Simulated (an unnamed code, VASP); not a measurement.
# SnO2: VASP beside the unnamed code

File INCAR:

```
PREC = Accurate
ENCUT = 520
EDIFF = 1E-7
ISMEAR = 0
SIGMA = 0.05
LREAL = F
LASPH = T
NELM = 80
ALGO = Normal
ISIF = 2
LWAVE = F
LCHARG = F
NBANDS = 20
```

KPOINTS

```
Automatic mesh
0
Gamma
  12 12 12
```

The input POSCAR:

```
SnO2
1.0
    1.6039156916      0.9538017910      4.0813809037
   -1.6039156916      0.9538017910      4.0813809037
    0.0000000000     -1.9076035820      4.0813809037
Sn O
1 2
Direct
    0.5000000000      0.5000000000      0.5000000000
    0.2451905456      0.2451905456      0.2451905456
    0.7548094544      0.7548094544      0.7548094544
```

Input for the unnamed code:

```yaml
crystal:
  lattice:
    - [1.6039156916, 0.953801791, 4.0813809037]
    - [-1.6039156916, 0.953801791, 4.0813809037]
    - [0.0, -1.907603582, 4.0813809037]
  atoms:
    - { symbol: Sn, position: [0.5, 0.5, 0.5] }
    - { symbol: O, position: [0.2451905456, 0.2451905456, 0.2451905456] }
    - { symbol: O, position: [0.7548094544, 0.7548094544, 0.7548094544] }
basis:
  ecutwfc: 420
kpoints:
  mp_grid: { grid: [12, 12, 12] }
hamiltonian:
  xc: lda
scf:
  occupations: { method: gaussian, width: 0.05 }
output:
  forces: true
  stress: true
  eigenvalues: true
```

Change from the starting cell: strain +0.0300 x Voigt [0, 1, 0, 0, 0, 0], atoms carried along.

Alike in both runs: task single point; functional LDA; k mesh 12 × 12 × 12; occupations gaussian, width 0.05 eV; no spin polarisation.

|  | VASP | unnamed code |
| --- | --- | --- |
| version | VASP 6.6.1 | unnamed code |
| potentials or method | VASP PAW LDA potentials, release 64 (Sn_d, O) | scalar-relativistic, plane waves, PAW |
| plane-wave cutoff (eV) | 520 | 420 |
| valence electrons in the cell | 26 | 26 |

|  | VASP | unnamed code | unnamed code less VASP |
| --- | --- | --- | --- |
| gap on the k mesh at the Fermi level (eV) | 1.21 | 1.20 | -0.007 |
| least direct gap on the mesh (eV) | 1.21 | 1.20 | -0.007 |
| pressure (GPa) | -5.2 | -6.1 | -0.86 |
| traceless stress, the component that is largest in VASP (GPa) | -4.34 | -4.59 | -0.252 |
| rms of the force components (eV/Å) | 0.101 | 0.126 | +0.0258 |

LDA's correlation is that of Perdew and Zunger in VASP and of Perdew and Wang (1992) in the unnamed code. Atom by atom the forces differ by 0.027 eV/Å (rms over components).

Time and hardware:

|  | VASP | unnamed code |
| --- | --- | --- |
| wall time | not given | 14 s |
| run on | 1 core | 1 thread |
| processor | Intel Xeon 8259CL | Arm Neoverse V2 |
| launch command | `mpirun -np 1 vasp_std > vasp.out` | `dft run input.yaml --threads 1 --pin off --max-ram 2560MiB --backend cpu --events-out ev --progress --plain --runs-dir out` |

Each time is that of a single run on a shared host, so it is rough. A run may also have computed things that aren't shown. The unnamed code was a development build.
